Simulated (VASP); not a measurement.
# C (P6_3/mmc) in VASP: further runs

Aim: see how the results for C move with the level of theory and the settings. Levels: PBEsol, r2SCAN. Tasks: electric field gradients.

All numbers are computed with VASP 6.6.1; they aren't measurements. Logs are shortened: lines on timing, memory, paths and dates and some standing lists are left out, and cuts for length are marked.

### Step 1. The cell of the first run

The structure is hexagonal, space group P6_3/mmc (No. 194). The conventional cell has a = 2.158 Å, b = 2.158 Å, c = 3.588 Å, α = 90.00°, β = 90.00°, γ = 120.00°. Within 2.9 Å of C (site symmetry -6m2) lie 12 C at 2.16 to 2.18 Å.

### Step 2. Electric field gradients, PBEsol (7.24 Å³/atom)

INCAR reads:

```
SYSTEM = C
PREC = Accurate
ENCUT = 520
EDIFF = 1E-8
ISMEAR = -1
SIGMA = 0.03
LREAL = .FALSE.
LASPH = .TRUE.
NELM = 120
ALGO = Normal
ISIF = 2
LWAVE = .FALSE.
LCHARG = .FALSE.
GGA = PS
LEFG = .TRUE.
NBANDS = 11
GGA_COMPAT = .FALSE.
```

KPOINTS reads:

```
Automatic mesh
0
G
  17 17 9
  0 0 0
```

POSCAR reads:

```
C
1.0
    2.1582325655      0.0000000000      0.0000000000
   -1.0791162828      1.8690842290      0.0000000000
    0.0000000000      0.0000000000      3.5880860547
C
2
Direct
    0.3333333333      0.6666666667      0.2500000000
    0.6666666667      0.3333333333      0.7500000000
```

Potentials or basis: VASP PAW PBE potentials, release 64 (C).

The run is started by

```bash
$ cat potpaw_PBE.64/C/POTCAR > POTCAR
$ mpirun -np 1 vasp_std > vasp.out
```

OUTCAR:

```text
SYSTEM = C
   PREC = Accurate
   ENCUT = 520
   EDIFF = 1E-8
   ISMEAR = -1
   LREAL = .FALSE.
   LASPH = .TRUE.
   NELM = 120
   ISIF = 2
   GGA = PS

 ion  position               nearest neighbor table
   1  0.333  0.667  0.250-
   2  0.667  0.333  0.750-

  LATTYP: Found a hexagonal cell.
 ALAT       =     2.1582325655
 C/A-ratio  =     1.6625113123

  Lattice vectors:

 A1 = (   2.1582325655,   0.0000000000,   0.0000000000)
 A2 = (  -1.0791162828,   1.8690842290,   0.0000000000)
 A3 = (   0.0000000000,   0.0000000000,   3.5880860547)

Analysis of symmetry for initial positions (statically):
=====================================================================
 Subroutine PRICEL returns:
 Original cell was already a primitive cell.

 Routine SETGRP: Setting up the symmetry group for a
 hexagonal supercell.

 Subroutine GETGRP returns: Found 24 space group operations
 (whereof 12 operations were pure point group operations)
 out of a pool of 24 trial point group operations.

The static configuration has the point symmetry D_3d.
 The point group associated with its full space group is D_6h.

Analysis of symmetry for dynamics (positions and initial velocities):
=====================================================================
 Subroutine PRICEL returns:
 Original cell was already a primitive cell.

 Routine SETGRP: Setting up the symmetry group for a
 hexagonal supercell.

 Subroutine GETGRP returns: Found 24 space group operations
 (whereof 12 operations were pure point group operations)
 out of a pool of 24 trial point group operations.

The dynamic configuration has the point symmetry D_3d.
 The point group associated with its full space group is D_6h.

 Subroutine INISYM returns: Found 24 space group operations
 (whereof 12 operations are pure point group operations),
 and found     1 'primitive' translations

----------------------------------------------------------------------------------------

                                     Primitive cell

  volume of cell :      14.4740

  direct lattice vectors                    reciprocal lattice vectors
     2.158232566  0.000000000  0.000000000     0.463342096  0.267510684  0.000000000
    -1.079116283  1.869084229  0.000000000     0.000000000  0.535021367  0.000000000
     0.000000000  0.000000000  3.588086055     0.000000000  0.000000000  0.278700116

  length of vectors
     2.158232566  2.158232566  3.588086055     0.535021367  0.535021367  0.278700116

  position of ions in fractional coordinates (direct lattice)
     0.333333333  0.666666667  0.250000000
     0.666666667  0.333333333  0.750000000

  ion indices of the primitive-cell ions
   primitive index   ion index
                 1           1
                 2           2

----------------------------------------------------------------------------------------

 KPOINTS: Automatic mesh

Automatic generation of k-mesh.
 Grid dimensions read from file:
 generate k-points for:   17   17    9

 Generating k-lattice:

  Cartesian coordinates                     Fractional coordinates (reciprocal lattice)
     0.027255417  0.015735923  0.000000000     0.058823529 -0.000000000  0.000000000
     0.000000000  0.031471845  0.000000000     0.000000000  0.058823529  0.000000000
     0.000000000  0.000000000  0.030966680     0.000000000  0.000000000  0.111111111

  Length of vectors
     0.031471845  0.031471845  0.030966680

  Shift w.r.t. Gamma in fractional coordinates (k-lattice)
     0.000000000  0.000000000  0.000000000

 Subroutine IBZKPT returns following result:
 ===========================================

 Found    165 irreducible k-points:

 Following reciprocal coordinates:
            Coordinates               Weight
  0.000000  0.000000  0.000000      1.000000
  0.058824  0.000000  0.000000      6.000000
  0.117647  0.000000  0.000000      6.000000
  0.176471 -0.000000  0.000000      6.000000
  0.235294  0.000000  0.000000      6.000000
  0.294118  0.000000  0.000000      6.000000
[... 16 lines left out ...]
  0.411765  0.117647  0.000000     12.000000
  0.176471  0.176471  0.000000      6.000000
 [... further k-points ...]
   k-points           NKPTS =    165   k-points in BZ     NKDIM =    165   number of bands    NBANDS=     11
   number of dos      NEDOS =    301   number of ions     NIONS =      2
   total plane-waves  NPLWV =   7168
   dimension x,y,z NGX =    16 NGY =   16 NGZ =   28
   dimension x,y,z NGXF=    32 NGYF=   32 NGZF=   56
   ions per type =               2
   NGX,Y,Z   is equivalent  to a cutoff of  12.32, 12.32, 12.97 a.u.
   NGXF,Y,Z  is equivalent  to a cutoff of  24.65, 24.65, 25.95 a.u.
 SYSTEM =  C
   PREC   = accura    normal or accurate (medium, high low for compatibility)
   ISTART =      0    job   : 0-new  1-cont  2-samecut
   ICHARG =      2    charge: 1-file 2-atom 10-const
   ISPIN  =      1    spin polarized calculation?
   LNONCOLLINEAR =      F non collinear calculations
   LSORBIT =      F    spin-orbit coupling
   LASPH  =      T    aspherical Exc in radial PAW
   ENCUT  =  520.0 eV  38.22 Ry    6.18 a.u.   4.01  4.01  6.67*2*pi/ulx,y,z
   NELM   =    120;   NELMIN=  2; NELMDL= -5     # of ELM steps
   EDIFF  = 0.1E-07   stopping-criterion for ELM
   LREAL  =      F    real-space projection
   EDIFFG = 0.1E-06   stopping-criterion for IOM
   NSW    =      0    number of steps for IOM
   IBRION =     -1    ionic relax: 0-MD 1-quasi-New 2-CG
   NFREE  =      0    steps in history (QN), initial steepest desc. (CG)
   ISIF   =      2    stress and relaxation
   ISYM   =      2    0-nonsym 1-usesym 2-fastsym
   POTIM  = 0.5000    time-step for ionic-motion
   TEBEG  =    0.0;   TEEND  =   0.0 temperature during run
   PSTRESS=    0.0 pullay stress
   NELECT =       8.0000    total number of electrons
   NUPDOWN=      -1.0000    fix difference up-down
   EMIN   =  10.00;   EMAX   =-10.00  energy-range for DOS
   EFERMI =   0.00;   METHOD = LEGACY
   ISMEAR =    -1;   SIGMA  =   0.03  broadening in eV -4-tet -1-fermi 0-gaus
   EFERMI_NEDOS =   21; number of points for ismear=-14 and -15
   IALGO  =     38    algorithm
   IMIX   =      4    mixing-type and parameters
     AMIX     =   0.40;   BMIX     =  1.00
     AMIX_MAG =   1.60;   BMIX_MAG =  1.00
  volume/ion in A,a.u.               =       7.24        48.84
  Fermi-wavevector in a.u.,A,eV,Ry     =   1.343512  2.538869 24.558844  1.805024
  Thomas-Fermi vector in A             =   2.471580
   LORBIT       =      0    0 simple, 1 ext, 2 COOP (PROOUT), +10 PAW based schemes
   GGA     = PS    functional components
   LHFCALC =     F    Hartree Fock is set to
   AEXX    =    0.0000 exact exchange contribution
   IVDW    =     0    specifies the selected vdW correction
   LEPSILON=     F    determine dielectric tensor
   LRPA    =     F    only Hartree local field effects (RPA)
 non-spin polarized calculation
  energy-cutoff  :      520.00
  volume of cell :       14.47
 maximum number of plane-waves:       399
   NGX =  9   NGY =  9   NGZ = 13

 number of electron       8.0000000 magnetization

 Free energy of the ion-electron system (eV)
  ---------------------------------------------------
  ext. energy  EPLUGINS =         0.00000000
  ---------------------------------------------------
  free energy    TOTEN  =       -10.52189050 eV

  energy without entropy =      -10.52019666  energy(sigma->0) =      -10.52104358

 E-fermi :   7.6230     XC(G=0): -12.8445

 val. band max:        7.5823885162   @ k =   0.3529   0.1176   0.0000
 cond. band min:       7.6336711261   @ k =   0.2941   0.2941   0.1111
 fundamental gap:      0.0512826099
 Fermi energy:         7.6230050601

 k-point     1 :       0.0000    0.0000    0.0000
  band No.  band energies     occupation
      1     -11.1952      2.00000
      2      -2.0601      2.00000
      3      -1.1577      2.00000
      4      14.2612      0.00000
      5      14.2612      0.00000
      6      15.5752      0.00000
      7      15.8824      0.00000
      8      15.8824      0.00000
      9      32.3569      0.00000
     10      35.9456      0.00000
     11      36.6249      0.00000
[... 309 lines left out ...]
 k-point    24 :       0.1765    0.1765    0.0000
  band No.  band energies     occupation
      1      -7.8458      2.00000
      2       0.7555      2.00000
      3       2.1695      2.00000
      4       6.8681      2.00000
      5       8.2062      0.00000
      6      12.4223      0.00000
      7      13.1038      0.00000
      8      13.5771      0.00000
      9      27.2278      0.00000
     10      29.4143      0.00000
     11      31.8562      0.00000

 [... further k-points ...]

------------------------ aborting loop because EDIFF is reached ----------------------------------------

  FORCE on cell =-STRESS in cart. coord.  units (eV):
  Direction    XX          YY          ZZ          XY          YZ          ZX
  --------------------------------------------------------------------------------------
  -------------------------------------------------------------------------------------
  Total       -1.1351124     -1.1351124     -1.1908520      0.0000000      0.0000000      0.0000000
  in kB     -125.6491320   -125.6491320   -131.8191155      0.0000000      0.0000000      0.0000000
  external PRESSURE =    -127.7057931 kB  Pullay stress =       0.0000000 kB

 VOLUME and BASIS-vectors are now :
 -----------------------------------------------------------------------------
  energy-cutoff  :      520.00
  volume of cell :       14.47
      direct lattice vectors                 reciprocal lattice vectors
     2.158232566  0.000000000  0.000000000     0.463342096  0.267510684  0.000000000
    -1.079116283  1.869084229  0.000000000     0.000000000  0.535021367  0.000000000
     0.000000000  0.000000000  3.588086055     0.000000000  0.000000000  0.278700116

 POSITION                                       TOTAL-FORCE (eV/Angst)
 -----------------------------------------------------------------------------------
     -0.00000      1.24606      0.89702         0.000000     -0.000000      0.000000
      1.07912      0.62303      2.69106        -0.000000      0.000000      0.000000
 -----------------------------------------------------------------------------------
    total drift:                                0.000000     -0.000000      0.000000

  FREE ENERGIE OF THE ION-ELECTRON SYSTEM (eV)
  ---------------------------------------------------
  free  energy   TOTEN  =       -10.5218904980 eV

  energy  without entropy=      -10.5201966649  energy(sigma->0) =      -10.52104358

 Electric field gradients (V/A^2)
---------------------------------------------------------------------
 ion       V_xx      V_yy      V_zz      V_xy      V_xz      V_yz
---------------------------------------------------------------------
   1       0.603     0.603    -1.205    -0.000     0.000    -0.000
   2       0.603     0.603    -1.205    -0.000    -0.000     0.000
---------------------------------------------------------------------

 Electric field gradients after diagonalization (V/A^2)
 (convention: |V_zz| > |V_xx| > |V_yy|)
----------------------------------------------------------------------
 ion       V_xx      V_yy      V_zz     asymmetry (V_yy - V_xx)/ V_zz
----------------------------------------------------------------------
   1       0.603     0.603    -1.205       0.000
   2       0.603     0.603    -1.205       0.000
----------------------------------------------------------------------

           NMR quadrupolar parameters

 Cq : quadrupolar parameter    Cq=e*Q*V_zz/h
 eta: asymmetry parameters     (V_yy - V_xx)/ V_zz
 Q  : nuclear electric quadrupole moment in mb (millibarn)
----------------------------------------------------------------------
 ion       Cq(MHz)       eta       Q (mb)
----------------------------------------------------------------------
   1      -0.003       0.000       1.000
   2      -0.003       0.000       1.000
----------------------------------------------------------------------
```

Run time: 14 s. Hardware: 1 thread of Intel Xeon (Emerald Rapids), shared host; peak memory 0.13 GiB.

Results:

```yaml
Free_energy: -10.5219 eV
Pressure: -12.8 GPa
Band_gap_on_the_k_mesh: zero (bands 4 and 5 overlap by 10.47 eV)
Largest_electric_field_gradient_by_atom: C -1.2 V/Å²
```

Electric field gradients, principal values (V/Å²):
```tsv
atom	least	middle	greatest (by size)
1 C	0.603	0.603	-1.205
2 C	0.603	0.603	-1.205
```

Caveat: the cell stands under tension; without QUAD_EFG the Cq values of the log hold for a quadrupole moment of 1 mb, not for the nuclei; the PAW data sets were made with another functional, which shifts forces and pressure a little.

### Step 3. Electric field gradients, r2SCAN

This run uses another cell than the first one, of 6.96 Å³/atom.

POSCAR reads:

```
C
1.0
    2.1302003983      0.0000000000      0.0000000000
   -1.0651001991      1.8448076601      0.0000000000
    0.0000000000      0.0000000000      3.5414822596
C
2
Direct
    0.3333333333      0.6666666667      0.2500000000
    0.6666666667      0.3333333333      0.7500000000
```

INCAR.step1 reads:

```
PREC = Accurate ; ENCUT = 580
ISMEAR = -1 ; SIGMA = 0.03
LREAL = F ; LASPH = T
NELM = 120 ; NBANDS = 11
GGA = PE ; ALGO = Normal
EDIFF = 1E-5 ; LWAVE = T
LCHARG = F ; GGA_COMPAT = F
```

INCAR.step2 reads:

```
PREC = Accurate ; ENCUT = 580
EDIFF = 1E-8 ; ISMEAR = -1
SIGMA = 0.03 ; LREAL = F
LASPH = T ; NELM = 120
ALGO = Normal ; ISIF = 2
LWAVE = F ; LCHARG = F
METAGGA = R2SCAN ; LMIXTAU = T
LEFG = T ; NBANDS = 11
ISTART = 1 ; GGA_COMPAT = F
```

KPOINTS reads:

```
regular mesh
0
Gamma
  17 17 9
```

Potentials or basis: VASP PAW PBE potentials, release 64 (C).

The run is started by

```bash
$ cat potpaw_PBE.64/C/POTCAR > POTCAR
$ cp INCAR.step1 INCAR
$ mpirun -np 1 vasp_std > vasp.out
$ cp INCAR.step2 INCAR
$ mpirun -np 1 vasp_std > vasp.out
```

OUTCAR:

```text
PREC = Accurate
   ENCUT = 580
   EDIFF = 1E-8
   ISMEAR = -1
   LREAL = F
   LASPH = T
   NELM = 120
   ISIF = 2
   METAGGA = R2SCAN
   ISTART = 1

 ion  position               nearest neighbor table
   1  0.333  0.667  0.250-
   2  0.667  0.333  0.750-

  LATTYP: Found a hexagonal cell.
 ALAT       =     2.1302003983
 C/A-ratio  =     1.6625113123

  Lattice vectors:

 A1 = (   2.1302003983,   0.0000000000,   0.0000000000)
 A2 = (  -1.0651001991,   1.8448076601,   0.0000000000)
 A3 = (   0.0000000000,   0.0000000000,   3.5414822596)

Analysis of symmetry for initial positions (statically):
=====================================================================
 Subroutine PRICEL returns:
 Original cell was already a primitive cell.

 Routine SETGRP: Setting up the symmetry group for a
[... 527 lines left out ...]
  energy-cutoff  :      580.00
  volume of cell :       13.92
      direct lattice vectors                 reciprocal lattice vectors
     2.130200398  0.000000000  0.000000000     0.469439401  0.271030965  0.000000000
    -1.065100199  1.844807660  0.000000000     0.000000000  0.542061930  0.000000000
     0.000000000  0.000000000  3.541482260     0.000000000  0.000000000  0.282367643

 POSITION                                       TOTAL-FORCE (eV/Angst)
 -----------------------------------------------------------------------------------
     -0.00000      1.22987      0.88537        -0.000000      0.000000      0.000000
      1.06510      0.61494      2.65611         0.000000     -0.000000      0.000000
 -----------------------------------------------------------------------------------
    total drift:                               -0.000000      0.000000     -0.000000

  FREE ENERGIE OF THE ION-ELECTRON SYSTEM (eV)
  ---------------------------------------------------
  free  energy   TOTEN  =       -10.4062437237 eV

  energy  without entropy=      -10.4047497641  energy(sigma->0) =      -10.40549674

 Electric field gradients (V/A^2)
---------------------------------------------------------------------
 ion       V_xx      V_yy      V_zz      V_xy      V_xz      V_yz
---------------------------------------------------------------------
   1       0.796     0.796    -1.593    -0.000     0.000    -0.000
   2       0.796     0.796    -1.593    -0.000    -0.000     0.000
---------------------------------------------------------------------

 Electric field gradients after diagonalization (V/A^2)
 (convention: |V_zz| > |V_xx| > |V_yy|)
----------------------------------------------------------------------
 ion       V_xx      V_yy      V_zz     asymmetry (V_yy - V_xx)/ V_zz
----------------------------------------------------------------------
   1       0.796     0.796    -1.593       0.000
   2       0.796     0.796    -1.593       0.000
----------------------------------------------------------------------

           NMR quadrupolar parameters

 Cq : quadrupolar parameter    Cq=e*Q*V_zz/h
 eta: asymmetry parameters     (V_yy - V_xx)/ V_zz
 Q  : nuclear electric quadrupole moment in mb (millibarn)
----------------------------------------------------------------------
 ion       Cq(MHz)       eta       Q (mb)
----------------------------------------------------------------------
   1      -0.004       0.000       1.000
   2      -0.004       0.000       1.000
----------------------------------------------------------------------
```

Wall time 1.7 min (1 thread of Intel Xeon (Emerald Rapids), shared host); peak memory 0.14 GiB.

What came out:

```yaml
Free_energy: -10.4062 eV
Pressure: 2.4 GPa
Band_gap_on_the_k_mesh: zero (bands 4 and 5 overlap by 11.61 eV)
Largest_electric_field_gradient_by_atom: C -1.6 V/Å²
```

Stress tensor (GPa, compression positive):
```
2.20 0.00 0.00
0.00 2.20 0.00
0.00 0.00 2.79
```

Electric field gradients, principal values (V/Å²):
```
atom  least  middle  greatest (by size)
 1 C  0.796   0.796              -1.593
 2 C  0.796   0.796              -1.593
```

Caveat: without QUAD_EFG the Cq values of the log hold for a quadrupole moment of 1 mb, not for the nuclei; the PAW data sets were made with another functional, which shifts forces and pressure a little.

(Continued in part 2 of 2.)

The gap in the log of VASP goes by the Fermi energy; the results here count the filled bands.